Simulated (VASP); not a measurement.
# PbS (Cmcm) in VASP: notebook

Aim: see how the results for PbS move with the level of theory and the settings. Levels: PBE, PBEsol-based screened hybrid with 25 % exact exchange, B3LYP. Tasks: single point.

All numbers are computed with VASP 6.6.1; they aren't measurements. Logs are shortened: lines on timing, memory, paths and dates and some standing lists are left out, and cuts for length are marked.

## (1) The cell of the first run

It takes space group Cmcm (No. 63, orthorhombic). The conventional cell has a = 4.160 Å, b = 11.983 Å, c = 4.279 Å, α = 90.00°, β = 90.00°, γ = 90.00°. Pb (site symmetry m2m) has 5 S at 2.69 to 2.99 Å within 3.5 Å. Within 3.5 Å of S (site symmetry m2m) lie 5 Pb at 2.69 to 2.99 Å.

## (2) Single point, PBE, non-collinear spin, zero start, spin-orbit coupling

INCAR

```
SYSTEM = PbS
PREC = Accurate
ENCUT = 520
EDIFF = 1E-6
ISMEAR = -1
SIGMA = 0.05
LREAL = .FALSE.
LASPH = .TRUE.
NELM = 150
ALGO = Normal
ISIF = 2
LWAVE = .FALSE.
LCHARG = .FALSE.
MAGMOM = 0 0 0 0 0 0 0 0 0 0 0 0
LORBIT = 11
LSORBIT = .TRUE.
GGA_COMPAT = .FALSE.
LORBMOM = .TRUE.
GGA = PE
NBANDS = 54
```

KPOINTS

```
regular mesh
0
G
  5 5 5
  0 0 0
```

POSCAR

```
PbS
1.0
    2.0799526950     -5.9912968650      0.0000000000
    2.0799526950      5.9912968650      0.0000000000
    0.0000000000      0.0000000000      4.2793209400
Pb S
2 2
Direct
    0.1305633500      0.8694366500      0.2500000000
    0.8694366500      0.1305633500      0.7500000000
    0.3547970900      0.6452029100      0.2500000000
    0.6452029100      0.3547970900      0.7500000000
```

Potentials or basis: VASP PAW PBE potentials, release 64 (Pb_d, S).

Command:

```
cat potpaw_PBE.64/Pb_d/POTCAR potpaw_PBE.64/S/POTCAR > POTCAR
mpirun -np 1 vasp_ncl > vasp.out
```

OUTCAR:

```text
SYSTEM = PbS
   PREC = Accurate
   ENCUT = 520
   EDIFF = 1E-6
   ISMEAR = -1
   LREAL = .FALSE.
   LASPH = .TRUE.
   NELM = 150
   ISIF = 2
   LORBIT = 11
   LSORBIT = .TRUE.
   GGA = PE

 ion  position               nearest neighbor table
   1  0.131  0.869  0.250-   3 2.69   4 2.99   4 2.99   4 2.99   4 2.99   2 3.79   2 3.79   2 4.13
                             2 4.13   2 4.13   2 4.13
   2  0.869  0.131  0.750-   4 2.69   3 2.99   3 2.99   3 2.99   3 2.99   1 3.79   1 3.79   1 4.13
                             1 4.13   1 4.13   1 4.13
   3  0.355  0.645  0.250-   1 2.69   2 2.99   2 2.99   2 2.99   2 2.99
   4  0.645  0.355  0.750-   2 2.69   1 2.99   1 2.99   1 2.99   1 2.99

  LATTYP: Found a base centered orthorhombic cell.
 ALAT       =     4.1599053900
 B/A-ratio  =     2.8804966956
 C/A-ratio  =     1.0287063139

  Lattice vectors:

 A1 = (   2.0799526950,  -5.9912968650,   0.0000000000)
 A2 = (   2.0799526950,   5.9912968650,   0.0000000000)
 A3 = (   0.0000000000,   0.0000000000,   4.2793209400)

Analysis of symmetry for initial positions (statically):
=====================================================================
 Subroutine PRICEL returns:
 Original cell was already a primitive cell.

 Routine SETGRP: Setting up the symmetry group for a
 base centered orthorhombic supercell.

 Subroutine GETGRP returns: Found  8 space group operations
 (whereof  4 operations were pure point group operations)
 out of a pool of  8 trial point group operations.

The static configuration has the point symmetry C_2h.
 The point group associated with its full space group is D_2h.

Analysis of symmetry for dynamics (positions and initial velocities):
=====================================================================
 Subroutine PRICEL returns:
 Original cell was already a primitive cell.

 Routine SETGRP: Setting up the symmetry group for a
 base centered orthorhombic supercell.

 Subroutine GETGRP returns: Found  8 space group operations
 (whereof  4 operations were pure point group operations)
 out of a pool of  8 trial point group operations.

The dynamic configuration has the point symmetry C_2h.
 The point group associated with its full space group is D_2h.

Analysis of structural, dynamic, and magnetic symmetry:
=====================================================================
 Subroutine PRICEL returns:
 Original cell was already a primitive cell.

 Routine SETGRP: Setting up the symmetry group for a
 base centered orthorhombic supercell.

 Subroutine GETGRP returns: Found  8 space group operations
 (whereof  4 operations were pure point group operations)
 out of a pool of  8 trial point group operations.

The overall configuration has the point symmetry C_2h.
 The point group associated with its full space group is D_2h.

 Subroutine INISYM returns: Found  8 space group operations
 (whereof  4 operations are pure point group operations),
 and found     1 'primitive' translations

----------------------------------------------------------------------------------------

                                     Primitive cell

  volume of cell :     106.6545

  direct lattice vectors                    reciprocal lattice vectors
     2.079952695 -5.991296865  0.000000000     0.240390083 -0.083454386  0.000000000
     2.079952695  5.991296865  0.000000000     0.240390083  0.083454386  0.000000000
     0.000000000  0.000000000  4.279320940     0.000000000  0.000000000  0.233681936

  length of vectors
     6.342069168  6.342069168  4.279320940     0.254464195  0.254464195  0.233681936

  position of ions in fractional coordinates (direct lattice)
     0.130563350  0.869436650  0.250000000
     0.869436650  0.130563350  0.750000000
     0.354797090  0.645202910  0.250000000
     0.645202910  0.354797090  0.750000000

  ion indices of the primitive-cell ions
   primitive index   ion index
                 1           1
                 2           2
                 3           3
                 4           4

----------------------------------------------------------------------------------------
[... 119 lines left out ...]

  energy without entropy =      -18.15309016  energy(sigma->0) =      -18.15309206

 E-fermi :   5.4191     XC(G=0):  -9.5750

 val. band max:        4.9023302951   @ k =  -0.4000   0.4000   0.4000
 cond. band min:       5.9221549197   @ k =   0.2000   0.2000   0.0000
 fundamental gap:      1.0198246246
 Fermi energy:         5.4191192915

 k-point     1 :       0.0000    0.0000    0.0000
  band No.  band energies     occupation
      1     -12.8047      1.00000
      2     -12.8047      1.00000
      3     -12.8012      1.00000
      4     -12.8012      1.00000
      5     -12.7994      1.00000
      6     -12.7994      1.00000
[... 1309 lines left out ...]
     51      10.3220      0.00000
     52      10.3220      0.00000

 [... further k-points ...]

 [bands above 52 left out]

------------------------ aborting loop because EDIFF is reached ----------------------------------------

  FORCE on cell =-STRESS in cart. coord.  units (eV):
  Direction    XX          YY          ZZ          XY          YZ          ZX
  --------------------------------------------------------------------------------------
  -------------------------------------------------------------------------------------
  Total        0.6467232      0.5940982      0.5353892      0.0000000      0.0000000      0.0000000
  in kB        9.7151578      8.9246194      8.0426842      0.0000000      0.0000000      0.0000000
  external PRESSURE =       8.8941538 kB  Pullay stress =       0.0000000 kB

 VOLUME and BASIS-vectors are now :
 -----------------------------------------------------------------------------
  energy-cutoff  :      520.00
  volume of cell :      106.65
      direct lattice vectors                 reciprocal lattice vectors
     2.079952695 -5.991296865  0.000000000     0.240390083 -0.083454386  0.000000000
     2.079952695  5.991296865  0.000000000     0.240390083  0.083454386  0.000000000
     0.000000000  0.000000000  4.279320940     0.000000000  0.000000000  0.233681936

 POSITION                                       TOTAL-FORCE (eV/Angst)
 -----------------------------------------------------------------------------------
      2.07995      4.42681      1.06983         0.000000      0.032426     -0.000000
      2.07995     -4.42681      3.20949         0.000000     -0.032426     -0.000000
      2.07995      1.73991      1.06983         0.000000     -0.048439     -0.000000
      2.07995     -1.73991      3.20949         0.000000      0.048439      0.000000
 -----------------------------------------------------------------------------------
    total drift:                                0.000000      0.000000      0.000000

  FREE ENERGIE OF THE ION-ELECTRON SYSTEM (eV)
  ---------------------------------------------------
  free  energy   TOTEN  =       -18.1530939563 eV

  energy  without entropy=      -18.1530901585  energy(sigma->0) =      -18.15309206

 orbital moment (x)

 # of ion     p       d       tot
 ----------------------------------------
  1         0.000  -0.000  -0.000
  2         0.000  -0.000  -0.000
  3         0.000   0.000   0.000
  4         0.000   0.000   0.000
 ----------------------------------------
            0.000  -0.000  -0.000

 orbital moment (y)

 # of ion     p       d       tot
 ----------------------------------------
  1         0.000  -0.000  -0.000
  2         0.000  -0.000  -0.000
  3         0.000   0.000   0.000
  4         0.000   0.000   0.000
 ----------------------------------------
            0.000  -0.000   0.000

 orbital moment (z)

 # of ion     p       d       tot
 ----------------------------------------
  1         0.000   0.000   0.000
  2         0.000  -0.000  -0.000
  3         0.000   0.000   0.000
  4         0.000   0.000   0.000
 ----------------------------------------
            0.000   0.000   0.000

 Spin-Orbit-Coupling matrix elements

 Ion:    1  E_soc:     -0.8119669
 l=   1
     0.0000000    -0.0717031    -0.0714798
    -0.0717031     0.0000000    -0.0625283
    -0.0714798    -0.0625283     0.0000000
 l=   2
     0.0000000    -0.0134400     0.0000000    -0.0132947    -0.0534993
    -0.0134400     0.0000000    -0.0401935    -0.0133066    -0.0133211
     0.0000000    -0.0401935     0.0000000    -0.0399025     0.0000000
    -0.0132947    -0.0133066    -0.0399025     0.0000000    -0.0133147
    -0.0534993    -0.0133211     0.0000000    -0.0133147     0.0000000
 l=   3
     0.0000000     0.0000000     0.0000000     0.0000000     0.0000000     0.0000000     0.0000000
     0.0000000     0.0000000     0.0000000     0.0000000     0.0000000     0.0000000     0.0000000
     0.0000000     0.0000000     0.0000000     0.0000000     0.0000000     0.0000000     0.0000000
     0.0000000     0.0000000     0.0000000     0.0000000     0.0000000     0.0000000     0.0000000
[... 49 lines left out ...]
 l=   2
     0.0000000     0.0000000     0.0000000     0.0000000     0.0000000
     0.0000000     0.0000000     0.0000000     0.0000000     0.0000000
     0.0000000     0.0000000     0.0000000     0.0000000     0.0000000
     0.0000000     0.0000000     0.0000000     0.0000000     0.0000000
     0.0000000     0.0000000     0.0000000     0.0000000     0.0000000
 l=   3
     0.0000000     0.0000000     0.0000000     0.0000000     0.0000000     0.0000000     0.0000000
     0.0000000     0.0000000     0.0000000     0.0000000     0.0000000     0.0000000     0.0000000
     0.0000000     0.0000000     0.0000000     0.0000000     0.0000000     0.0000000     0.0000000
     0.0000000     0.0000000     0.0000000     0.0000000     0.0000000     0.0000000     0.0000000
     0.0000000     0.0000000     0.0000000     0.0000000     0.0000000     0.0000000     0.0000000
     0.0000000     0.0000000     0.0000000     0.0000000     0.0000000     0.0000000     0.0000000
     0.0000000     0.0000000     0.0000000     0.0000000     0.0000000     0.0000000     0.0000000

 total charge

# of ion       s       p       d       tot
------------------------------------------
    1        1.451   0.563   9.846  11.860
    2        1.451   0.563   9.846  11.860
    3        1.352   2.334   0.000   3.686
    4        1.352   2.334   0.000   3.686
--------------------------------------------------
tot          5.606   5.795  19.692  31.092

 magnetization (x)

# of ion       s       p       d       tot
------------------------------------------
    1        0.000   0.000   0.000   0.000
    2        0.000   0.000   0.000   0.000
    3        0.000   0.000   0.000   0.000
    4        0.000   0.000   0.000   0.000
--------------------------------------------------
tot          0.000   0.000   0.000   0.000

 magnetization (y)

# of ion       s       p       d       tot
------------------------------------------
    1        0.000   0.000   0.000   0.000
    2        0.000   0.000   0.000   0.000
    3        0.000   0.000   0.000   0.000
    4        0.000   0.000   0.000   0.000
--------------------------------------------------
tot          0.000   0.000   0.000   0.000

 magnetization (z)

# of ion       s       p       d       tot
------------------------------------------
    1        0.000   0.000   0.000   0.000
    2        0.000   0.000   0.000   0.000
    3        0.000   0.000   0.000   0.000
    4        0.000   0.000   0.000   0.000
--------------------------------------------------
tot          0.000   0.000   0.000   0.000
```

It took 8.3 min on 1 thread of Intel Xeon Platinum 8259CL at 2.50GHz (Skylake/Cascade Lake), shared host; peak memory 0.65 GiB.

What came out:

- Free energy: -18.1531 eV
- Pressure: 0.9 GPa
- Largest force: 0.048 eV/Å
- Net moment: 0.00 μB per cell
- Valence electrons inside the program's atomic spheres: Pb 11.86; S 3.69

Forces on the atoms (eV/Å):
```
Pb   0.000  0.032  0.000
Pb   0.000 -0.032  0.000
S    0.000 -0.048  0.000
S    0.000  0.048  0.000
```

Moments on the atoms (μB; x, y, z):
```
Pb  0.00 0.00 0.00
Pb  0.00 0.00 0.00
S   0.00 0.00 0.00
S   0.00 0.00 0.00
```

## (3) Single point, PBEsol-based screened hybrid with 25 % exact exchange

This run uses another cell than the first one, of 25.27 Å³/atom.

POSCAR

```
PbS
1.0
    2.0427584071     -5.8497247957      0.0000000000
    2.0427584071      5.8497247957      0.0000000000
    0.0000000000      0.0000000000      4.2299113822
Pb S
2 2
Direct
    0.1293111777      0.8706888223      0.2500000000
    0.8706888223      0.1293111777      0.7500000000
    0.3571582869      0.6428417131      0.2500000000
    0.6428417131      0.3571582869      0.7500000000
```

INCAR.step1

```
SYSTEM = PbS
ALGO = Normal
EDIFF = 1E-5
ENCUT = 520
GGA = PE
ISIF = 2
ISMEAR = -1
KPAR = 4
LASPH = .TRUE.
LCHARG = .FALSE.
LREAL = .FALSE.
LWAVE = .TRUE.
NBANDS = 28
NELM = 80
PREC = Accurate
SIGMA = 0.05
```

INCAR.step2

```
SYSTEM = PbS
AEXX = 0.25
ALGO = Normal
EDIFF = 1E-6
ENCUT = 520
GGA = PS
HFSCREEN = 0.207
ISIF = 2
ISMEAR = -1
ISTART = 1
KPAR = 4
LASPH = .TRUE.
LCHARG = .FALSE.
LHFCALC = .TRUE.
LREAL = .FALSE.
LWAVE = .FALSE.
NBANDS = 28
NELM = 80
PREC = Accurate
PRECFOCK = Normal
SIGMA = 0.05
```

KPOINTS

```
k-points
0
G
  4 4 3
  0 0 0
```

Potentials or basis: VASP PAW PBE potentials, release 64 (Pb_d, S).

Command:

```
cat potpaw_PBE.64/Pb_d/POTCAR potpaw_PBE.64/S/POTCAR > POTCAR
cp INCAR.step1 INCAR
mpirun -np 4 vasp_std > vasp.out
cp INCAR.step2 INCAR
mpirun -np 4 vasp_std > vasp.out
```

Run time: 51 min. Hardware: 4 MPI ranks of Oxide Virtual Turin-like, shared host; peak memory 0.39 GiB.

Results (log left out):

- Free energy: -21.7178 eV
- Pressure: -0.1 GPa
- Largest force: 0.005 eV/Å
- Band gap on the k mesh: 1.56 eV (least direct gap 1.77 eV)

Forces on the atoms (eV/Å):
```
Pb   0.000  0.001  0.000
Pb   0.000 -0.001  0.000
S    0.000 -0.005  0.000
S    0.000  0.005  0.000
```

Levels at points of the mesh, in eV from the valence-band top:
```
           k point  band 17  band 18  band 19  band 20  band 21  band 22  band 23  band 24
(0.00, 0.00, 0.00)    -2.96    -2.20    -1.99    -0.80     5.15     5.40     5.77     6.52
(0.50, 0.00, 0.00)    -1.85    -1.60    -0.45    -0.44     2.21     2.22     2.58     3.60
(0.50, 0.50, 0.00)    -2.50    -2.21    -1.76    -0.73     1.56     5.22     5.25     5.55
```

Caveat: the k points lie up to 0.50 Å⁻¹ apart; the PAW data sets were made with another functional, which shifts forces and pressure a little; spin-orbit coupling is left out, which moves the levels of the heavy elements. A k mesh can miss the band edges.

## (4) Single point, B3LYP

This run uses another cell than the first one, of 32.80 Å³/atom.

POSCAR

```
PbS
1.0
    2.1369848874     -7.1119055709      0.0000000000
    2.1369848874      7.1119055709      0.0000000000
    0.0000000000      0.0000000000      4.3168633706
Pb S
2 2
Direct
    0.1503157325      0.8496842675      0.2500000000
    0.8496842675      0.1503157325      0.7500000000
    0.3399314802      0.6600685198      0.2500000000
    0.6600685198      0.3399314802      0.7500000000
```

INCAR.step1

```
PREC     = Accurate       # precision mode
ENCUT    = 400            # plane-wave cutoff, eV
EDIFF    = 1E-5           # SCF threshold, eV
ISMEAR   = -1             # smearing method
SIGMA    = 0.05           # smearing width, eV
LREAL    = F              # projectors in reciprocal space
LASPH    = T              # aspherical terms in the spheres
NELM     = 120            # most SCF steps
ALGO     = Normal         # electronic algorithm
ISIF     = 2              # what is computed and relaxed
LWAVE    = T              # write WAVECAR
LCHARG   = F              # write CHGCAR
NBANDS   = 28             # bands
GGA      = PE             # functional
GGA_COMPAT= F
```

INCAR.step2

```
PREC     = Accurate       # precision mode
ENCUT    = 400            # plane-wave cutoff, eV
EDIFF    = 1E-6           # SCF threshold, eV
ISMEAR   = -1             # smearing method
SIGMA    = 0.05           # smearing width, eV
LREAL    = F              # projectors in reciprocal space
LASPH    = T              # aspherical terms in the spheres
NELM     = 120            # most SCF steps
ALGO     = Normal         # electronic algorithm
ISIF     = 2              # what is computed and relaxed
LWAVE    = F              # write WAVECAR
LCHARG   = F              # write CHGCAR
GGA      = B3             # functional
LHFCALC  = T              # exact exchange
AEXX     = 0.2            # exact-exchange fraction
AGGAX    = 0.72         
AGGAC    = 0.81         
ALDAC    = 0.19         
PRECFOCK = Normal       
NBANDS   = 28             # bands
ISTART   = 1            
GGA_COMPAT= F
```

KPOINTS

```
Automatic mesh
0
Gamma
  4 4 3
```

Command:

```
cat potpaw_PBE.64/Pb_d/POTCAR potpaw_PBE.64/S/POTCAR > POTCAR
cp INCAR.step1 INCAR
mpirun -np 1 vasp_std > vasp.out
cp INCAR.step2 INCAR
mpirun -np 1 vasp_std > vasp.out
```

Run time: 2.4 h. Hardware: 1 thread of Oxide Virtual Turin-like, shared host; peak memory 0.26 GiB.

It converged, with:

* Free energy: -19.9663 eV
* Pressure: 0.0 GPa
* Largest force: 0.014 eV/Å
* Band gap on the k mesh: 2.49 eV (least direct gap 2.74 eV)

Forces in eV/Å, atoms in the order of the input:
```
Pb   0.000  0.013  0.000
Pb   0.000 -0.013  0.000
S    0.000 -0.014  0.000
S    0.000  0.014  0.000
```

Levels at points of the mesh, in eV from the valence-band top:
```tsv
k point	band 18	band 19	band 20	band 21	band 22	band 23
(0.00, 0.00, 0.00)	-1.36	-1.35	-0.23	5.17	5.75	6.35
(0.50, 0.00, 0.00)	-1.03	-0.11	-0.05	3.00	3.17	4.04
(0.50, 0.50, 0.00)	-1.42	-1.29	-0.25	2.49	6.27	6.49
```

Caveat: the k points lie up to 0.49 Å⁻¹ apart; the PAW data sets were made with another functional, which shifts forces and pressure a little; spin-orbit coupling is left out, which moves the levels of the heavy elements. A k mesh can miss the band edges.

## (5) The runs side by side

```csv
level,spin,cell,k mesh,cutoff (eV),grid for exact exchange (PRECFOCK),share of exact exchange,screening parameter,gap on the mesh (eV),pressure (GPa),largest force (eV/Å)
PBE,"non-collinear, zero start, SOC","a = 6.342, b = 6.342, c = 4.279 Å, angles 90.0, 90.0, 141.7°, 4 atoms, atomic positions A",5 × 5 × 5,520,-,-,-,-,0.9,0.05
PBEsol-based screened hybrid with 25 % exact exchange,off,"a = 6.196, b = 6.196, c = 4.230 Å, angles 90.0, 90.0, 141.5°, 4 atoms, atomic positions B",4 × 4 × 3,520,Normal,0.25,0.207 1/Å,1.56,-0.1,0.01
B3LYP,off,"a = 7.426, b = 7.426, c = 4.317 Å, angles 90.0, 90.0, 146.6°, 4 atoms, atomic positions C",4 × 4 × 3,400,Normal,0.2,-,2.49,0.0,0.01
```

Alike in all rows: task single point; potentials or basis VASP PAW PBE potentials, release 64 (Pb_d, S); smearing fermi-dirac 0.05 eV.

Caveats: some runs use coarse meshes; the PAW data sets were made with another functional, which shifts forces and pressure a little (at least some runs); spin-orbit coupling is left out, which moves the levels of the heavy elements (at least some runs).

Total energies depend on the potentials used, so only differences within one code and one set of settings carry meaning.
